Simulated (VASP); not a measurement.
Write the native input for VASP 6.6.1 that does the following.

* Task: molecular dynamics
* Functional: PBE
* Potentials or basis: VASP PAW PBE potentials, release 64 (P, B)
* Cutoff: 520 eV
* k mesh: 1 × 1 × 1, shifted
* Occupations: fermi-dirac, width 0.1379 eV
* Spin: no spin polarisation
* Dipole correction: no
* Further INCAR settings: LREAL = Auto; ALGO = Normal; EDIFF = 1e-05; NBANDS = 62; ISYM = 0; IBRION = 0; POTIM = 1.5; NSW = 40

The structure of B13P10 lies in POSCAR:

```
B13P10
1.0
    6.5660210000      0.0873340000     -0.1704000000
    0.0873340000      6.7396190000      0.1358200000
   -0.1704000000      0.1358200000      7.0462260000
P B
10 13
Direct
    0.6389968605      0.7320194734      0.2869305275
    0.8259762482      0.0252557132      0.2817251085
    0.0282011493      0.8650502265      0.6227671418
    0.6294228354      0.6521701118      0.8359529066
    0.6487292068      0.2083261105      0.6097440221
    0.3513375404      0.6628835359      0.5384393171
    0.2782561451      0.0627204444      0.9905019116
    0.0329561041      0.6869749567      0.9697673895
    0.2468260498      0.2508752326      0.3027360971
    0.5768617017      0.3231769643      0.0880071780
    0.7111135195      0.2952041168      0.8575395604
    0.8154410485      0.5048546241      0.4691174298
    0.1772008941      0.5293513524      0.7577279453
    0.8131332398      0.7544296244      0.0896923175
    0.1773195084      0.2376105950      0.7808868524
    0.7317195926      0.4654914772      0.6610790050
    0.3693634479      0.2445713083      0.5828043872
    0.3538170003      0.5188832673      0.2271008155
    0.5097298830      0.8684291954      0.6036429476
    0.3348389009      0.5412717866      0.9563939329
    0.3639853017      0.0275877449      0.7447830547
    0.9511955845      0.4108724874      0.7685821193
    0.0787167778      0.4173005323      0.4305496832
```

One way to write it, as run:

INCAR

```
ALGO = Normal ; EDIFF = 1E-5
ENCUT = 520 ; GGA = PE
IBRION = 0 ; ISIF = 2
ISMEAR = -1 ; ISYM = 0
LANGEVIN_GAMMA = 15 15 ; LASPH = True
LCHARG = False ; LREAL = Auto
LWAVE = False ; MDALGO = 3
NBANDS = 62 ; NELM = 80
NELMIN = 4 ; NSW = 40
POTIM = 1.5 ; PREC = Accurate
RANDOM_SEED = 38551 0 0 ; SIGMA = 0.1379
TEBEG = 1600.0 ; TEEND = 1600.0
```

KPOINTS

```
Automatic mesh
0
Gamma
  1 1 1
  0.25 0.25 0.25
```

Potentials or basis: VASP PAW PBE potentials, release 64 (P, B).

Run with:

```bash
$ cat potpaw_PBE.64/P/POTCAR potpaw_PBE.64/B/POTCAR > POTCAR
$ mpirun -np 1 vasp_std > vasp.out
```

It took 13 min on 1 thread of Intel(R) Xeon(R) Platinum 8375C CPU @ 2.90GHz (Ice Lake) (shared host), peak memory 0.4 GiB.
